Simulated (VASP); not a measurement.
# MgH2 in VASP: single point with PBEsol

Aim: the single point of MgH2 with PBEsol.

Program: VASP 6.6.1. These are calculated values, not measurements. Logs are shortened: lines on timing, memory, paths and dates and some standing lists are left out, and cuts for length are marked.

## (1) The cell of the first run

The typed cell holds 12 atoms: a = 6.935 Å, b = 3.318 Å, c = 6.935 Å, α = 61.42°, β = 57.10°, γ = 61.42°.

## (2) Single point, PBEsol

INCAR reads:

```
SYSTEM = MgH2
PREC = Accurate ; ENCUT = 600
EDIFF = 1E-6 ; ISMEAR = -1
SIGMA = 0.05 ; LREAL = .FALSE.
LASPH = .TRUE. ; NELM = 120
ALGO = Normal ; ISIF = 2
LWAVE = .FALSE. ; LCHARG = .FALSE.
GGA = PS ; NBANDS = 20
GGA_COMPAT = .FALSE.
```

KPOINTS reads:

```
Automatic mesh
0
G
  6 6 6
  0 0 0
```

POSCAR reads:

```
MgH2
1.0
    0.0032978050      5.1076229559      4.6909805758
    2.3460346801     -0.0009282777      2.3461004408
    4.6907671982      5.1077908242      0.0034218048
Mg H
4 8
Direct
   -0.0036505232      0.0107559215     -0.0076337519
   -0.0038158934      0.0110546995      0.4922381577
    0.4961956480      0.0110222278     -0.0077502257
    0.4963403920      0.0107582794      0.4923702747
    0.3346798126      0.8327222850      0.3307220101
    0.0844360235      0.3340768264      0.0809699743
    0.4076229681      0.6877274387      0.9041255783
    0.1578553863      0.1864041023      0.6538853567
    0.9075945541      0.6877582100      0.4041358162
    0.6578613881      0.1864191722      0.1538854759
    0.8346830548      0.8327515592      0.8307168757
    0.5844358834      0.3340765395      0.5809694590
```

Potentials or basis: VASP PAW PBE potentials, release 64 (Mg, H).

On the command line:

```bash
$ cat potpaw_PBE.64/Mg/POTCAR potpaw_PBE.64/H/POTCAR > POTCAR
$ mpirun -np 1 vasp_std > vasp.out
```

OUTCAR:

```text
SYSTEM = MgH2
   PREC = Accurate
   ENCUT = 600
   EDIFF = 1E-6
   ISMEAR = -1
   LREAL = .FALSE.
   LASPH = .TRUE.
   NELM = 120
   ISIF = 2
   GGA = PS

 ion  position               nearest neighbor table
   1  0.996  0.011  0.992-   8 1.89  10 1.89   6 1.89   6 1.89   4 3.31   4 3.31   3 3.47   3 3.47
                             2 3.47   2 3.47   3 3.47   2 3.47   2 3.47   3 3.47
   2  0.996  0.011  0.492-  11 1.89   5 1.89   9 1.89   9 1.89   3 3.31   3 3.31   4 3.47   4 3.47
                             1 3.47   1 3.47   1 3.47   1 3.47   4 3.47   4 3.47
   3  0.496  0.011  0.992-   5 1.89  11 1.89   7 1.89   7 1.89   2 3.31   2 3.31   1 3.47   1 3.47
                             4 3.47   4 3.47   4 3.47   4 3.47   1 3.47   1 3.47
   4  0.496  0.011  0.492-   8 1.89  10 1.89  12 1.89  12 1.89   1 3.31   1 3.31   2 3.47   2 3.47
                             3 3.47   3 3.47   3 3.47   3 3.47   2 3.47   2 3.47
   5  0.335  0.833  0.331-   3 1.89   2 1.89
   6  0.084  0.334  0.081-   1 1.89   1 1.89
   7  0.408  0.688  0.904-   3 1.89   3 1.89
   8  0.158  0.186  0.654-   1 1.89   4 1.89
   9  0.908  0.688  0.404-   2 1.89   2 1.89
  10  0.658  0.186  0.154-   1 1.89   4 1.89
  11  0.835  0.833  0.831-   2 1.89   3 1.89
  12  0.584  0.334  0.581-   4 1.89   4 1.89

  LATTYP: Found a simple monoclinic cell.
 ALAT       =     6.0897392912
 B/A-ratio  =     0.5448247509
 C/A-ratio  =     2.5748674753
 COS(beta)  =    -0.9349959592

  Lattice vectors:

 A1 = (   2.3447325181,   5.1087191019,  -2.3426786360)
 A2 = (   2.3460346801,  -0.0009282777,   2.3461004408)
 A3 = (  -2.3467281611, -15.3259894374,   2.3404771370)

Analysis of symmetry for initial positions (statically):
=====================================================================
 Subroutine PRICEL returns:
 Original cell was already a primitive cell.

 Routine SETGRP: Setting up the symmetry group for a
 simple monoclinic supercell.

 Subroutine GETGRP returns: Found  1 space group operations
 (whereof  1 operations were pure point group operations)
 out of a pool of  4 trial point group operations.

The static configuration has the point symmetry C_1 .

Analysis of symmetry for dynamics (positions and initial velocities):
=====================================================================
 Subroutine PRICEL returns:
 Original cell was already a primitive cell.

 Routine SETGRP: Setting up the symmetry group for a
 simple monoclinic supercell.

 Subroutine GETGRP returns: Found  1 space group operations
 (whereof  1 operations were pure point group operations)
 out of a pool of  4 trial point group operations.

The dynamic configuration has the point symmetry C_1 .

 Subroutine INISYM returns: Found  1 space group operations
 (whereof  1 operations are pure point group operations),
 and found     1 'primitive' translations

----------------------------------------------------------------------------------------

                                     Primitive cell

  volume of cell :     112.3616

  direct lattice vectors                    reciprocal lattice vectors
     0.003297805  5.107622956  4.690980576    -0.106650231  0.097871343  0.106685966
     2.346034680 -0.000928278  2.346100441     0.213089387 -0.195834531  0.213078311
     4.690767198  5.107790824  0.003421805     0.106685452  0.097875640 -0.106643736

  length of vectors
     6.934920468  3.317840692  6.934899835     0.179819262  0.359389228  0.179817443

  position of ions in fractional coordinates (direct lattice)
     0.996349477  0.010755921  0.992366248
     0.996184107  0.011054700  0.492238158
     0.496195648  0.011022228  0.992249774
     0.496340392  0.010758279  0.492370275
     0.334679813  0.832722285  0.330722010
     0.084436023  0.334076826  0.080969974
     0.407622968  0.687727439  0.904125578
     0.157855386  0.186404102  0.653885357
     0.907594554  0.687758210  0.404135816
     0.657861388  0.186419172  0.153885476
     0.834683055  0.832751559  0.830716876
     0.584435883  0.334076540  0.580969459

  ion indices of the primitive-cell ions
   primitive index   ion index
                 1           1
                 2           2
                 3           3
                 4           4
                 5           5
                 6           6
                 7           7
                 8           8
                 9           9
                10          10
                11          11
                12          12

----------------------------------------------------------------------------------------

 KPOINTS: Automatic mesh

Automatic generation of k-mesh.
 Grid dimensions read from file:
 generate k-points for:    6    6    6

 Generating k-lattice:

  Cartesian coordinates                     Fractional coordinates (reciprocal lattice)
    -0.017775038  0.016311890  0.017780994     0.166666667  0.000000000 -0.000000000
     0.035514898 -0.032639088  0.035513052     0.000000000  0.166666667  0.000000000
     0.017780909  0.016312607 -0.017773956     0.000000000  0.000000000  0.166666667

  Length of vectors
     0.029969877  0.059898205  0.029969574

  Shift w.r.t. Gamma in fractional coordinates (k-lattice)
     0.000000000  0.000000000  0.000000000

 Subroutine IBZKPT returns following result:
 ===========================================

 Found    112 irreducible k-points:

 Following reciprocal coordinates:
            Coordinates               Weight
  0.000000  0.000000  0.000000      1.000000
  0.166667 -0.000000 -0.000000      2.000000
  0.333333 -0.000000 -0.000000      2.000000
  0.500000 -0.000000 -0.000000      1.000000
 -0.000000  0.166667  0.000000      2.000000
  0.333333  0.166667  0.333333      2.000000
[... 16 lines left out ...]
  0.500000  0.333333  0.000000      2.000000
  0.166667  0.333333 -0.333333      2.000000
 [... further k-points ...]
   k-points           NKPTS =    112   k-points in BZ     NKDIM =    112   number of bands    NBANDS=     20
   number of dos      NEDOS =    301   number of ions     NIONS =     12
   total plane-waves  NPLWV =  87808
   dimension x,y,z NGX =    56 NGY =   28 NGZ =   56
   dimension x,y,z NGXF=   112 NGYF=   56 NGZF=  112
   ions per type =               4   8
   NGX,Y,Z   is equivalent  to a cutoff of  13.42, 14.03, 13.42 a.u.
   NGXF,Y,Z  is equivalent  to a cutoff of  26.85, 28.06, 26.85 a.u.
 SYSTEM =  MgH2
   PREC   = accura    normal or accurate (medium, high low for compatibility)
   ISTART =      0    job   : 0-new  1-cont  2-samecut
   ICHARG =      2    charge: 1-file 2-atom 10-const
   ISPIN  =      1    spin polarized calculation?
   LNONCOLLINEAR =      F non collinear calculations
   LSORBIT =      F    spin-orbit coupling
   LASPH  =      T    aspherical Exc in radial PAW
   ENCUT  =  600.0 eV  44.10 Ry    6.64 a.u.  13.85  6.63 13.85*2*pi/ulx,y,z
   NELM   =    120;   NELMIN=  2; NELMDL= -5     # of ELM steps
   EDIFF  = 0.1E-05   stopping-criterion for ELM
   LREAL  =      F    real-space projection
[... 7 lines left out ...]
   TEBEG  =    0.0;   TEEND  =   0.0 temperature during run
   PSTRESS=    0.0 pullay stress
   NELECT =      16.0000    total number of electrons
   NUPDOWN=      -1.0000    fix difference up-down
   EMIN   =  10.00;   EMAX   =-10.00  energy-range for DOS
   EFERMI =   0.00;   METHOD = LEGACY
   ISMEAR =    -1;   SIGMA  =   0.05  broadening in eV -4-tet -1-fermi 0-gaus
   EFERMI_NEDOS =   21; number of points for ismear=-14 and -15
   IALGO  =     38    algorithm
   IMIX   =      4    mixing-type and parameters
     AMIX     =   0.40;   BMIX     =  1.00
     AMIX_MAG =   1.60;   BMIX_MAG =  1.00
  volume/ion in A,a.u.               =       9.36        63.19
  Fermi-wavevector in a.u.,A,eV,Ry     =   0.854887  1.615503  9.943575  0.730832
  Thomas-Fermi vector in A             =   1.971552
   LORBIT       =      0    0 simple, 1 ext, 2 COOP (PROOUT), +10 PAW based schemes
   GGA     = PS    functional components
   LHFCALC =     F    Hartree Fock is set to
   AEXX    =    0.0000 exact exchange contribution
   IVDW    =     0    specifies the selected vdW correction
   LEPSILON=     F    determine dielectric tensor
   LRPA    =     F    only Hartree local field effects (RPA)
 non-spin polarized calculation
  energy-cutoff  :      600.00
  volume of cell :      112.36
 maximum number of plane-waves:      3802
   NGX = 27   NGY = 13   NGZ = 27

 number of electron      16.0000000 magnetization

 Free energy of the ion-electron system (eV)
  ---------------------------------------------------
  ext. energy  EPLUGINS =         0.00000000
  ---------------------------------------------------
  free energy    TOTEN  =       -35.02214312 eV

  energy without entropy =      -35.02214308  energy(sigma->0) =      -35.02214310

 E-fermi :   1.9238     XC(G=0):  -8.9507

 val. band max:        1.2548173549   @ k =   0.5000   0.0000   0.5000
 cond. band min:       2.5894082410   @ k =   0.0000   0.5000   0.0000
 fundamental gap:      1.3345908861
 Fermi energy:         1.9238280198

 k-point     1 :       0.0000    0.0000    0.0000
  band No.  band energies     occupation
      1      -7.0605      2.00000
      2      -3.0309      2.00000
      3      -2.9152      2.00000
      4      -2.9151      2.00000
      5      -2.8322      2.00000
      6      -2.8321      2.00000
[... 12 lines left out ...]
     19      11.9759      0.00000
     20      12.0588      0.00000

 k-point     2 :       0.1667   -0.0000   -0.0000
  band No.  band energies     occupation
      1      -6.9360      2.00000
      2      -4.0792      2.00000
      3      -3.2966      2.00000
      4      -3.1626      2.00000
      5      -2.2714      2.00000
      6      -1.5778      2.00000
[... 12 lines left out ...]
     19      11.5787      0.00000
     20      11.6363      0.00000

 k-point     3 :       0.3333   -0.0000   -0.0000
  band No.  band energies     occupation
      1      -6.5650      2.00000
      2      -5.1186      2.00000
      3      -3.5190      2.00000
      4      -3.3982      2.00000
      5      -1.5331      2.00000
      6      -0.3678      2.00000
[... 12 lines left out ...]
     19      11.1608      0.00000
     20      11.4189      0.00000

 k-point     4 :       0.5000   -0.0000   -0.0000
  band No.  band energies     occupation
      1      -5.9547      2.00000
      2      -5.9547      2.00000
      3      -3.5444      2.00000
      4      -3.5443      2.00000
      5      -0.7309      2.00000
      6      -0.7308      2.00000
[... 12 lines left out ...]
     19      11.3918      0.00000
     20      11.3918      0.00000

 k-point     5 :      -0.0000    0.1667    0.0000
  band No.  band energies     occupation
      1      -6.5657      2.00000
      2      -3.3988      2.00000
      3      -3.2564      2.00000
      4      -3.2564      2.00000
      5      -1.8128      2.00000
      6      -1.8126      2.00000
[... 12 lines left out ...]
     19      10.9845      0.00000
     20      11.5955      0.00000
[... 353 lines left out ...]
      6      -1.5874      2.00000
[... 12 lines left out ...]
     19      10.1659      0.00000
     20      11.5593      0.00000

 k-point    22 :       0.3333    0.3333   -0.3333
  band No.  band energies     occupation
      1      -5.2215      2.00000
      2      -3.8899      2.00000
      3      -2.3875      2.00000
      4      -2.2425      2.00000
      5      -1.8067      2.00000
      6      -1.5872      2.00000
[... 12 lines left out ...]
     19      10.1658      0.00000
     20      11.5590      0.00000

 k-point    23 :       0.5000    0.3333    0.0000
  band No.  band energies     occupation
      1      -4.9310      2.00000
      2      -4.1076      2.00000
      3      -3.3248      2.00000
      4      -1.8733      2.00000
      5      -1.5342      2.00000
      6      -1.1877      2.00000
[... 12 lines left out ...]
     19       9.8728      0.00000
     20      11.1032      0.00000

 k-point    24 :       0.1667    0.3333   -0.3333
  band No.  band energies     occupation
      1      -4.9309      2.00000
      2      -4.1077      2.00000
      3      -3.3249      2.00000
      4      -1.8735      2.00000
      5      -1.5341      2.00000
      6      -1.1875      2.00000
[... 12 lines left out ...]
     19       9.8725      0.00000
     20      11.1031      0.00000

 [... further k-points ...]

------------------------ aborting loop because EDIFF is reached ----------------------------------------

  FORCE on cell =-STRESS in cart. coord.  units (eV):
  Direction    XX          YY          ZZ          XY          YZ          ZX
  --------------------------------------------------------------------------------------
  -------------------------------------------------------------------------------------
  Total       -0.1323850     -0.1366381     -0.1343515      0.0001688     -0.0006716     -0.0046998
  in kB       -1.8876930     -1.9483382     -1.9157338      0.0024068     -0.0095763     -0.0670147
  external PRESSURE =      -1.9172550 kB  Pullay stress =       0.0000000 kB

 VOLUME and BASIS-vectors are now :
 -----------------------------------------------------------------------------
  energy-cutoff  :      600.00
  volume of cell :      112.36
      direct lattice vectors                 reciprocal lattice vectors
     0.003297805  5.107622956  4.690980576    -0.106650231  0.097871343  0.106685966
     2.346034680 -0.000928278  2.346100441     0.213089387 -0.195834531  0.213078311
     4.690767198  5.107790824  0.003421805     0.106685452  0.097875640 -0.106643736

 POSITION                                       TOTAL-FORCE (eV/Angst)
 -----------------------------------------------------------------------------------
      4.68348     10.15777      4.70249         0.000133     -0.000105     -0.000149
      2.33819      7.60237      4.70070        -0.000121      0.000058     -0.000046
      4.68191      7.60257      2.35690        -0.000291     -0.000107      0.000053
      2.33647      5.05003      2.35525         0.000084      0.000109     -0.000030
      3.50604      3.39790      3.52476         0.000616      0.005675      0.000208
      1.16385      0.84453      1.18014        -0.000417      0.005686     -0.000121
      5.85582      6.69943      3.52872        -0.000164     -0.005672     -0.000205
      3.50506      4.14600      1.18006         0.000335     -0.005673      0.000232
      3.51220      6.69925      5.87244        -0.000458     -0.005540     -0.000107
      1.16136      4.14595      3.52390         0.000310     -0.005716      0.000101
      5.85312      8.50560      5.87204         0.000415      0.005748      0.000191
      3.51087      5.95224      3.52734        -0.000440      0.005536     -0.000127
 -----------------------------------------------------------------------------------
    total drift:                               -0.000000     -0.000011     -0.000017

  FREE ENERGIE OF THE ION-ELECTRON SYSTEM (eV)
  ---------------------------------------------------
  free  energy   TOTEN  =       -35.0221431243 eV

  energy  without entropy=      -35.0221430752  energy(sigma->0) =      -35.02214310
```

Wall time 3.7 min (1 thread of Intel Xeon 8481C, shared host); peak memory 0.45 GiB.

What came out:

| Property | Result |
| --- | --- |
| Free energy | -35.0221 eV |
| Pressure | -0.2 GPa |
| Largest force | 0.006 eV/Å |
| Band gap on the k mesh | 1.33 eV |

Forces in eV/Å, atoms in the order of the input:
```
Mg   0.000  0.000  0.000
Mg   0.000  0.000  0.000
Mg   0.000  0.000  0.000
Mg   0.000  0.000  0.000
H    0.001  0.006  0.000
H    0.000  0.006  0.000
H    0.000 -0.006  0.000
H    0.000 -0.006  0.000
H    0.000 -0.006  0.000
H    0.000 -0.006  0.000
H    0.000  0.006  0.000
H    0.000  0.006  0.000
```

Levels at points of the mesh, in eV from the valence-band top:
```tsv
k point	band 4	band 5	band 6	band 7	band 8	band 9	band 10	band 11	band 12	band 13
(0.00, 0.00, 0.00)	-4.17	-4.09	-4.09	-1.81	-0.52	5.11	6.62	6.65	6.94	6.94
(0.50, 0.00, 0.00)	-4.80	-1.99	-1.99	-0.91	-0.91	3.69	3.69	6.22	6.22	7.55
(0.00, 0.50, 0.00)	-4.09	-3.89	-3.89	-1.16	-1.16	1.33	1.33	5.56	5.56	5.88
(0.50, 0.50, 0.00)	-4.44	-2.40	-2.40	-2.40	-2.40	3.96	3.96	3.96	3.96	5.01
(0.00, 0.00, 0.50)	-4.80	-1.99	-1.99	-0.91	-0.91	3.69	3.69	6.22	6.22	7.55
(0.50, 0.00, 0.50)	-5.31	-2.05	-2.05	0.00	0.00	3.21	3.21	6.40	6.40	7.78
(0.00, 0.50, 0.50)	-4.44	-2.40	-2.40	-2.40	-2.40	3.96	3.96	3.96	3.96	5.01
(0.50, 0.50, 0.50)	-2.84	-2.84	-2.84	-2.06	-2.06	2.53	2.53	2.97	2.97	3.21
```

Caveat: the PAW data sets were made with another functional, which shifts forces and pressure a little. A k mesh can miss the band edges.
